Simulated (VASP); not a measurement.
# ZrC (R-3m) in VASP: a series of runs

The runs below take ZrC through electric field gradients, with PBEsol.

All numbers are computed with VASP 6.6.1; they aren't measurements. Logs are shortened: lines on timing, memory, paths and dates and some standing lists are left out, and cuts for length are marked.

## (1) The cell of the first run

Symmetry: R-3m, No. 166, trigonal system. Conventional cell: a = 3.357 Å, b = 3.357 Å, c = 7.979 Å, α = 90.00°, β = 90.00°, γ = 120.00°. Within 3.1 Å of Zr (site symmetry -3m) lie 6 C at 2.35 Å. C (site symmetry -3m) has 6 Zr at 2.35 Å within 3.1 Å.

## (2) Electric field gradients, PBEsol (equal xy, yz and zx shear strains of -2 %)

The input, INCAR:

```
SYSTEM = ZrC
  PREC = Accurate
  ENCUT = 520
  EDIFF = 1E-8
  ISMEAR = -1
  SIGMA = 0.05
  LREAL = .FALSE.
  LASPH = .TRUE.
  NELM = 120
  ALGO = Normal
  ISIF = 2
  LWAVE = .FALSE.
  LCHARG = .FALSE.
  GGA = PS
  LEFG = .TRUE.
  NBANDS = 15
  GGA_COMPAT = .FALSE.
```

The input, KPOINTS:

```
regular mesh
0
G
  15 15 15
  0 0 0
```

The input, POSCAR:

```
ZrC
1.0
   -0.0470042000      2.3267079000      2.3267079000
    2.3267079000     -0.0470042000      2.3267079000
    2.3267079000      2.3267079000     -0.0470042000
Zr C
1 1
Direct
    0.5000000000      0.5000000000      0.5000000000
    0.0000000000      0.0000000000      0.0000000000
```

Potentials or basis: VASP PAW PBE potentials, release 64 (Zr_sv, C).

Launch:

```sh
$ cat potpaw_PBE.64/Zr_sv/POTCAR potpaw_PBE.64/C/POTCAR > POTCAR
$ mpirun -np 1 vasp_std > vasp.out
```

OUTCAR:

```text
SYSTEM = ZrC
   PREC = Accurate
   ENCUT = 520
   EDIFF = 1E-8
   ISMEAR = -1
   LREAL = .FALSE.
   LASPH = .TRUE.
   NELM = 120
   ISIF = 2
   GGA = PS

 ion  position               nearest neighbor table
   1  0.500  0.500  0.500-   2 2.35   2 2.35   2 2.35   2 2.35   2 2.35   2 2.35
   2  0.000  0.000  0.000-   1 2.35   1 2.35   1 2.35   1 2.35   1 2.35   1 2.35

  LATTYP: Found a trigonal (rhomboedric) cell.
 ALAT       =     3.2907975779
 COS(alpha) =     0.4797000918

  Lattice vectors:

 A1 = (  -0.0470042000,   2.3267079000,   2.3267079000)
 A2 = (   2.3267079000,  -0.0470042000,   2.3267079000)
 A3 = (   2.3267079000,   2.3267079000,  -0.0470042000)

Analysis of symmetry for initial positions (statically):
=====================================================================
 Subroutine PRICEL returns:
 Original cell was already a primitive cell.

 Routine SETGRP: Setting up the symmetry group for a
 trigonal (rhombohedral) supercell.

 Subroutine GETGRP returns: Found 12 space group operations
 (whereof 12 operations were pure point group operations)
 out of a pool of 12 trial point group operations.

The static configuration has the point symmetry D_3d.

Analysis of symmetry for dynamics (positions and initial velocities):
=====================================================================
 Subroutine PRICEL returns:
 Original cell was already a primitive cell.

 Routine SETGRP: Setting up the symmetry group for a
 trigonal (rhombohedral) supercell.

 Subroutine GETGRP returns: Found 12 space group operations
 (whereof 12 operations were pure point group operations)
 out of a pool of 12 trial point group operations.

The dynamic configuration has the point symmetry D_3d.

 Subroutine INISYM returns: Found 12 space group operations
 (whereof 12 operations are pure point group operations),
 and found     1 'primitive' translations

----------------------------------------------------------------------------------------

                                     Primitive cell

  volume of cell :      25.9549

  direct lattice vectors                    reciprocal lattice vectors
    -0.047004200  2.326707900  2.326707900    -0.208491147  0.212789934  0.212789934
     2.326707900 -0.047004200  2.326707900     0.212789934 -0.208491147  0.212789934
     2.326707900  2.326707900 -0.047004200     0.212789934  0.212789934 -0.208491147

  length of vectors
     3.290797578  3.290797578  3.290797578     0.366097897  0.366097897  0.366097897

  position of ions in fractional coordinates (direct lattice)
     0.500000000  0.500000000  0.500000000
     0.000000000  0.000000000  0.000000000

  ion indices of the primitive-cell ions
   primitive index   ion index
                 1           1
                 2           2

----------------------------------------------------------------------------------------

 KPOINTS: regular mesh

Automatic generation of k-mesh.
 Grid dimensions read from file:
 generate k-points for:   15   15   15

 Generating k-lattice:

  Cartesian coordinates                     Fractional coordinates (reciprocal lattice)
    -0.013899410  0.014185996  0.014185996     0.066666667 -0.000000000 -0.000000000
     0.014185996 -0.013899410  0.014185996    -0.000000000  0.066666667 -0.000000000
     0.014185996  0.014185996 -0.013899410    -0.000000000 -0.000000000  0.066666667

  Length of vectors
     0.024406526  0.024406526  0.024406526

  Shift w.r.t. Gamma in fractional coordinates (k-lattice)
     0.000000000  0.000000000  0.000000000

 Subroutine IBZKPT returns following result:
 ===========================================

 Found    344 irreducible k-points:

 Following reciprocal coordinates:
            Coordinates               Weight
  0.000000  0.000000  0.000000      1.000000
  0.066667  0.000000 -0.000000      6.000000
  0.133333  0.000000 -0.000000      6.000000
  0.200000 -0.000000 -0.000000      6.000000
  0.266667  0.000000 -0.000000      6.000000
  0.333333  0.000000 -0.000000      6.000000
[... 16 lines left out ...]
  0.133333  0.133333  0.000000      6.000000
  0.200000  0.133333 -0.000000     12.000000
 [... further k-points ...]
   k-points           NKPTS =    344   k-points in BZ     NKDIM =    344   number of bands    NBANDS=     15
   number of dos      NEDOS =    301   number of ions     NIONS =      2
   total plane-waves  NPLWV =  13824
   dimension x,y,z NGX =    24 NGY =   24 NGZ =   24
   dimension x,y,z NGXF=    48 NGYF=   48 NGZF=   48
   ions per type =               1   1
   NGX,Y,Z   is equivalent  to a cutoff of  12.12, 12.12, 12.12 a.u.
   NGXF,Y,Z  is equivalent  to a cutoff of  24.25, 24.25, 24.25 a.u.
 SYSTEM =  ZrC
   PREC   = accura    normal or accurate (medium, high low for compatibility)
   ISTART =      0    job   : 0-new  1-cont  2-samecut
   ICHARG =      2    charge: 1-file 2-atom 10-const
   ISPIN  =      1    spin polarized calculation?
   LNONCOLLINEAR =      F non collinear calculations
   LSORBIT =      F    spin-orbit coupling
   LASPH  =      T    aspherical Exc in radial PAW
   ENCUT  =  520.0 eV  38.22 Ry    6.18 a.u.   6.12  6.12  6.12*2*pi/ulx,y,z
   NELM   =    120;   NELMIN=  2; NELMDL= -5     # of ELM steps
   EDIFF  = 0.1E-07   stopping-criterion for ELM
   LREAL  =      F    real-space projection
   EDIFFG = 0.1E-06   stopping-criterion for IOM
   NSW    =      0    number of steps for IOM
   IBRION =     -1    ionic relax: 0-MD 1-quasi-New 2-CG
   NFREE  =      0    steps in history (QN), initial steepest desc. (CG)
   ISIF   =      2    stress and relaxation
   ISYM   =      2    0-nonsym 1-usesym 2-fastsym
   POTIM  = 0.5000    time-step for ionic-motion
   TEBEG  =    0.0;   TEEND  =   0.0 temperature during run
   PSTRESS=    0.0 pullay stress
   NELECT =      16.0000    total number of electrons
   NUPDOWN=      -1.0000    fix difference up-down
   EMIN   =  10.00;   EMAX   =-10.00  energy-range for DOS
   EFERMI =   0.00;   METHOD = LEGACY
   ISMEAR =    -1;   SIGMA  =   0.05  broadening in eV -4-tet -1-fermi 0-gaus
   EFERMI_NEDOS =   21; number of points for ismear=-14 and -15
   IALGO  =     38    algorithm
   IMIX   =      4    mixing-type and parameters
     AMIX     =   0.40;   BMIX     =  1.00
     AMIX_MAG =   1.60;   BMIX_MAG =  1.00
  volume/ion in A,a.u.               =      12.98        87.58
  Fermi-wavevector in a.u.,A,eV,Ry     =   1.393291  2.632939 26.412449  1.941260
  Thomas-Fermi vector in A             =   2.516951
   LORBIT       =      0    0 simple, 1 ext, 2 COOP (PROOUT), +10 PAW based schemes
   GGA     = PS    functional components
   LHFCALC =     F    Hartree Fock is set to
   AEXX    =    0.0000 exact exchange contribution
   IVDW    =     0    specifies the selected vdW correction
   LEPSILON=     F    determine dielectric tensor
   LRPA    =     F    only Hartree local field effects (RPA)
 non-spin polarized calculation
  energy-cutoff  :      520.00
  volume of cell :       25.95
 maximum number of plane-waves:       719
   NGX = 13   NGY = 13   NGZ = 13

 number of electron      16.0000000 magnetization

 Free energy of the ion-electron system (eV)
  ---------------------------------------------------
  ext. energy  EPLUGINS =         0.00000000
  ---------------------------------------------------
  free energy    TOTEN  =       -20.55365778 eV

  energy without entropy =      -20.55099885  energy(sigma->0) =      -20.55232831

 E-fermi :   9.4916     XC(G=0): -12.2818

 val. band max:        9.4893151069   @ k =   0.1333   0.0667   0.0667
 cond. band min:       9.5073231734   @ k =   0.4000   0.4000  -0.0000
 fundamental gap:      0.0180080666
 Fermi energy:         9.4915676203

 k-point     1 :       0.0000    0.0000    0.0000
  band No.  band energies     occupation
      1     -38.4781      2.00000
      2     -16.2287      2.00000
      3     -16.2287      2.00000
      4     -16.1963      2.00000
      5      -1.7871      2.00000
      6      10.3915      0.00000
      7      10.3915      0.00000
      8      10.4155      0.00000
      9      10.4155      0.00000
     10      10.5701      0.00000
     11      10.8094      0.00000
     12      12.3153      0.00000
     13      12.3153      0.00000
     14      16.8083      0.00000
[... 401 lines left out ...]
      2     -16.4684      2.00000
      3     -16.2907      2.00000
      4     -16.2756      2.00000
      5      -0.9965      2.00000
      6       7.1484      2.00000
      7       8.7187      2.00000
      8       9.1465      1.99799
      9      10.0165      0.00006
     10      12.4791      0.00000
     11      12.7534      0.00000
     12      13.5017      0.00000
     13      15.3801      0.00000
     14      18.8839      0.00000
     15      22.0674      0.00000

 [... further k-points ...]

------------------------ aborting loop because EDIFF is reached ----------------------------------------

  FORCE on cell =-STRESS in cart. coord.  units (eV):
  Direction    XX          YY          ZZ          XY          YZ          ZX
  --------------------------------------------------------------------------------------
  -------------------------------------------------------------------------------------
  Total       -0.6725030     -0.6725030     -0.6725030      0.4804340      0.4804340      0.4804340
  in kB      -41.5131783    -41.5131783    -41.5131783     29.6568845     29.6568845     29.6568845
  external PRESSURE =     -41.5131783 kB  Pullay stress =       0.0000000 kB

 VOLUME and BASIS-vectors are now :
 -----------------------------------------------------------------------------
  energy-cutoff  :      520.00
  volume of cell :       25.95
      direct lattice vectors                 reciprocal lattice vectors
    -0.047004200  2.326707900  2.326707900    -0.208491147  0.212789934  0.212789934
     2.326707900 -0.047004200  2.326707900     0.212789934 -0.208491147  0.212789934
     2.326707900  2.326707900 -0.047004200     0.212789934  0.212789934 -0.208491147

 POSITION                                       TOTAL-FORCE (eV/Angst)
 -----------------------------------------------------------------------------------
      2.30321      2.30321      2.30321         0.000000      0.000000      0.000000
      0.00000      0.00000      0.00000        -0.000000     -0.000000     -0.000000
 -----------------------------------------------------------------------------------
    total drift:                               -0.000000     -0.000000      0.000000

  FREE ENERGIE OF THE ION-ELECTRON SYSTEM (eV)
  ---------------------------------------------------
  free  energy   TOTEN  =       -20.5536577784 eV

  energy  without entropy=      -20.5509988491  energy(sigma->0) =      -20.55232831

 Electric field gradients (V/A^2)
---------------------------------------------------------------------
 ion       V_xx      V_yy      V_zz      V_xy      V_xz      V_yz
---------------------------------------------------------------------
   1       0.000    -0.000     0.000     1.388     1.388     1.388
   2       0.000     0.000    -0.000     0.487     0.487     0.487
---------------------------------------------------------------------

 Electric field gradients after diagonalization (V/A^2)
 (convention: |V_zz| > |V_xx| > |V_yy|)
----------------------------------------------------------------------
 ion       V_xx      V_yy      V_zz     asymmetry (V_yy - V_xx)/ V_zz
----------------------------------------------------------------------
   1      -1.388    -1.388     2.776       0.000
   2      -0.487    -0.487     0.975       0.000
----------------------------------------------------------------------

           NMR quadrupolar parameters

 Cq : quadrupolar parameter    Cq=e*Q*V_zz/h
 eta: asymmetry parameters     (V_yy - V_xx)/ V_zz
 Q  : nuclear electric quadrupole moment in mb (millibarn)
----------------------------------------------------------------------
 ion       Cq(MHz)       eta       Q (mb)
----------------------------------------------------------------------
   1       0.007       0.000       1.000
   2       0.002       0.000       1.000
----------------------------------------------------------------------
```

Run time: 46 s. Hardware: 1 thread of Intel Xeon 8481C, shared host; peak memory 0.25 GiB.

What came out:

- Free energy: -20.5537 eV
- Pressure: -4.2 GPa
- Band gap on the k mesh: zero (bands 8 and 9 overlap by 1.19 eV)
- Largest electric field gradient by atom: Zr +2.8; C +1.0 V/Å²

Electric field gradients, principal values (V/Å²):
| atom | least | middle | greatest (by size) |
| --- | --- | --- | --- |
| 1 Zr | -1.388 | -1.388 | 2.776 |
| 2 C | -0.487 | -0.487 | 0.975 |

Caveat: the cell differs from its parent crystal (equal xy, yz and zx shear strains of -2 %); the cell stands under tension; without QUAD_EFG the Cq values of the log hold for a quadrupole moment of 1 mb, not for the nuclei; the PAW data sets were made with another functional, which shifts forces and pressure a little.

(Part 1 of 2 ends here.)
